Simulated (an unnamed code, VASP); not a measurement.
## Two plane-wave programs on CsCl

File INCAR:

```
SYSTEM = CsCl
ALGO = Normal ; EDIFF = 1E-6
ENCUT = 500 ; GGA = PE
GGA_COMPAT = .FALSE. ; ISIF = 2
ISMEAR = 0 ; LASPH = .TRUE.
LCHARG = .FALSE. ; LREAL = .FALSE.
LWAVE = .FALSE. ; NBANDS = 15
NELM = 120 ; PREC = Accurate
SIGMA = 0.01
```

File KPOINTS:

```
k-points
0
G
  4 4 4
  0 0 0
```

Contents of POSCAR:

```
CsCl
1.0
    0.0000000000      3.9056403016      3.9056403016
    3.9056403016      0.0000000000      3.9056403016
    3.9056403016      3.9056403016      0.0000000000
Cs Cl
1 1
Direct
    0.0000000000      0.0000000000      0.0000000000
    0.2500000000      0.2500000000      0.2500000000
```

Input for the unnamed code:

```yaml
crystal:
  lattice:
    - [0.0, 3.9056403016, 3.9056403016]
    - [3.9056403016, 0.0, 3.9056403016]
    - [3.9056403016, 3.9056403016, 0.0]
  atoms:
    - { symbol: Cs, position: [0.0, 0.0, 0.0] }
    - { symbol: Cl, position: [0.25, 0.25, 0.25] }
kpoints:
  mp_grid: { grid: [4, 4, 4] }
hamiltonian:
  xc: pbe
scf:
  occupations: { method: fixed }
output:
  optics:
    e_range: [0, 19]
    de: 0.05
    sigma: 0.1
    bands: { spectra_wanted_up_to: 19 }
```

Alike in both runs: task single point; functional PBE; k mesh 4 × 4 × 4; no spin polarisation.

```csv
,VASP,unnamed code
version,VASP 6.6.1,unnamed code
potentials or method,"VASP PAW PBE potentials, release 64 (Cs_sv, Cl)","plane waves, PAW"
plane-wave cutoff (eV),500,420
occupations,"gaussian, width 0.01 eV",fixed
valence electrons in the cell,16,16
```

|  | VASP | unnamed code | unnamed code less VASP |
| --- | --- | --- | --- |
| gap on the k mesh at the Fermi level (eV) | 4.33 | 4.33 | +0.002 |

Spin-orbit coupling is off throughout.

How long it took:

|  | unnamed code | VASP |
| --- | --- | --- |
| wall time | 5.5 s | not given |
| run on | 4 threads | 1 core |
| processor | Arm Neoverse V1 | Intel Xeon 8259CL |
| launch command | `dft run input.yaml --threads 4 --pin off --max-ram 3686MiB --backend cpu --events-out ev --progress --plain --runs-dir out` | `mpirun -np 1 vasp_std > vasp.out` |

Each time is that of a single run on a host shared with other jobs, which can slow it. A time includes anything else that the run computed. The unnamed code was a development build.
